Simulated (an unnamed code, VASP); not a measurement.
**Two plane-wave programs on K3Pb**

```
CELL_PARAMETERS angstrom
0.01555 4.49216 4.51114
4.61748 4.48355 0.02236
-4.62234 8.95098 -4.49057
ATOMIC_POSITIONS crystal
K 0.37501 0.37570 0.87509
K 0.87443 0.87609 0.37499
K 0.75233 0.74973 0.74912
K 0.24944 0.25039 0.25032
K 0.12536 0.12442 0.62531
K 0.62443 0.62430 0.12493
Pb 0.99991 0.99806 0.99998
Pb 0.49909 0.50131 0.50028
```

Change from the starting cell: cell x2, atoms moved at random (sigma 0.05 Å) and cell strained at random (1.5 %), then relaxed without symmetry.

Alike in both runs: functional PBE; k mesh 6 × 6 × 6; occupations gaussian, width 0.2 eV; no spin polarisation.

The unnamed code relaxed the structure, and its values are those at the end. VASP's run is a single point on that final structure, the one shown.

```csv
,VASP,unnamed code
version,VASP 6.6.1,unnamed code
potentials or method,"VASP PAW PBE potentials, release 64 (K_sv, Pb_d)","scalar-relativistic, plane waves, PAW"
plane-wave cutoff (eV),520,420
valence electrons in the cell,82,82
```

VASP gave:

| Property | Result |
| --- | --- |
| gap on the k mesh at the Fermi level (eV) | none |
| pressure (GPa) | -0.1 |
| rms of the force components (eV/Å) | 0.003 |

Question: Which values does the unnamed code return?

Answer: gap on the k mesh at the Fermi level (eV): none; pressure (GPa): 0.0; rms of the force components (eV/Å): 0.003.

A gap of «none» marks a metal or a gap that the smearing closes. The functional is the same, so the differences come from potentials, cutoffs and numerics.

Spin-orbit coupling is off throughout.

How long it took:

- unnamed code: 6.3 min of wall time on 1 thread of an Intel Xeon 6975P-C (Granite Rapids), started by `dft run input.yaml --threads 1 --pin off --max-ram 3072MiB --backend cpu --events-out ev --progress --plain --runs-dir out`.

Each run was timed once on a host shared with other jobs, which can slow it. The unnamed code's time covers its whole relaxation, of 4 steps. The unnamed code was a development build. These times show the scale of the cost.
